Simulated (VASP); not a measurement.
The system is Si3N4.

```xyz
14
Lattice="7.6170 0.0000 0.0000 -3.8085 6.5965 0.0000 0.0000 0.0000 2.9134" Properties=species:S:1:pos:R:3 pbc="T T T"
Si   -1.5990    5.0657    0.7284
Si    2.4304    1.1481    2.1851
Si    0.2209    2.6789    0.7284
Si    5.4075    1.5308    2.1851
Si    1.3781    5.4484    0.7284
Si    3.5876    3.9176    2.1851
N     0.0000    4.3977    0.7284
N     3.8085    2.1988    2.1851
N     2.3977    0.1979    0.7284
N     1.0275    2.1755    2.1851
N     6.2467    1.9776    0.7284
N     1.4108    6.3986    2.1851
N     2.7810    4.4211    0.7284
N    -2.4382    4.6190    2.1851
```

Base run:

```yaml
Program: VASP 6.6.1
Functional: r2SCAN
Potentials_or_basis: VASP PAW PBE potentials, release 64 (Si, N)
Cutoff: 580 eV
k_mesh: 4 × 4 × 9
Occupations: fermi-dirac, width 0.01 eV
Spin: no spin polarisation
```

Its results: band gap on the k mesh 4.97 eV (least direct gap 5.16 eV); pressure -1.7 GPa; largest force 0.052 eV/Å.

**Question.** The run is repeated on the same cell with these changes: functional from r2SCAN to PBE; cutoff from 580 eV to 600 eV; further incar settings from ALGO = Normal; EDIFF = 1e-07; NBANDS = 45 to ALGO = Normal; EDIFF = 1e-06; NBANDS = 45. What comes out?

**Answer.** Band gap on the k mesh 4.31 eV (least direct gap 4.49 eV); pressure 3.6 GPa; largest force 0.004 eV/Å.

Caveats: the PAW data sets were made with another functional, which shifts forces and pressure a little (at least some runs); the cell stands under pressure (at least some runs).

A k mesh can miss the band edges.

Time and hardware: of two timed runs behind this (inputs of 14 atoms), the shorter took 5.5 min of wall time and the longer 23 min, on one MPI rank of virtual AMD Turin. Among them: PBE single point, 5.5 min. Launch command: `mpirun -np 1 vasp_std > vasp.out`. The hosts were shared with other jobs, which can slow a run.
